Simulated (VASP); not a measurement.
Input of a VASP 6.6.1 run:

The input INCAR:

```
ALGO     = Normal         # electronic algorithm
EDIFF    = 1E-7           # SCF threshold, eV
EDIFFG   = -0.005         # ionic threshold
ENCUT    = 600            # plane-wave cutoff, eV
GGA      = PS             # functional
IBRION   = 2              # ionic algorithm
ISIF     = 3              # what is computed and relaxed
ISMEAR   = -1             # smearing method
ISPIN    = 2              # spin polarisation
IVDW     = 13             # dispersion correction
LASPH    = True           # aspherical terms in the spheres
LCHARG   = False          # write CHGCAR
LMAXMIX  = 4              # l up to which the mixer works
LORBIT   = 11             # projections on sites
LREAL    = False          # projectors in reciprocal space
LWAVE    = False          # write WAVECAR
MAGMOM   = 2 1            # initial moments
NELM     = 150            # most SCF steps
NSW      = 80             # ionic steps
PREC     = Accurate       # precision mode
SIGMA    = 0.05           # smearing width, eV
```

The input KPOINTS:

```
k-points
0
Gamma
  9 9 9
```

Contents of POSCAR:

```
TiCo
1.0
    2.9861109900      0.0000000000      0.0000000000
    0.0000000000      2.9861109900      0.0000000000
    0.0000000000      0.0000000000      2.9861109900
Co Ti
1 1
Direct
    0.5000000000      0.5000000000      0.5000000000
    0.0000000000      0.0000000000      0.0000000000
```

Potentials or basis: VASP PAW PBE potentials, release 64 (Co, Ti_sv).

Launch:

```sh
$ cat potpaw_PBE.64/Co/POTCAR potpaw_PBE.64/Ti_sv/POTCAR > POTCAR
$ mpirun -np 1 vasp_std > vasp.out
```

Problem. Estimate the net moment.

Solution. 0.55 μB per cell.

Problem. Estimate the relaxed cell.

Solution. a = 2.924 Å, b = 2.924 Å, c = 2.924 Å, α = 90.00°, β = 90.00°, γ = 90.00°.

Problem. Predict the site moments.

Solution. Co +0.59; Ti -0.02 μB.

Problem. What does it give for the relaxed volume?

Solution. 12.50 Å³/atom.

Final structure:
```
CELL_PARAMETERS angstrom
2.92367 0.00000 0.00000
0.00000 2.92367 0.00000
0.00000 0.00000 2.92367
ATOMIC_POSITIONS crystal
Co 0.50000 0.50000 0.50000
Ti 0.00000 0.00000 0.00000
```

Caveat: the PAW data sets were made with another functional, which shifts forces and pressure a little.

The PBEsol+D4 cell relaxation behind this (2 atoms in its input) took 82 s of wall time on one MPI rank of Intel Xeon Platinum 8488C (Sapphire Rapids). The host was shared with other jobs, which can slow a run.
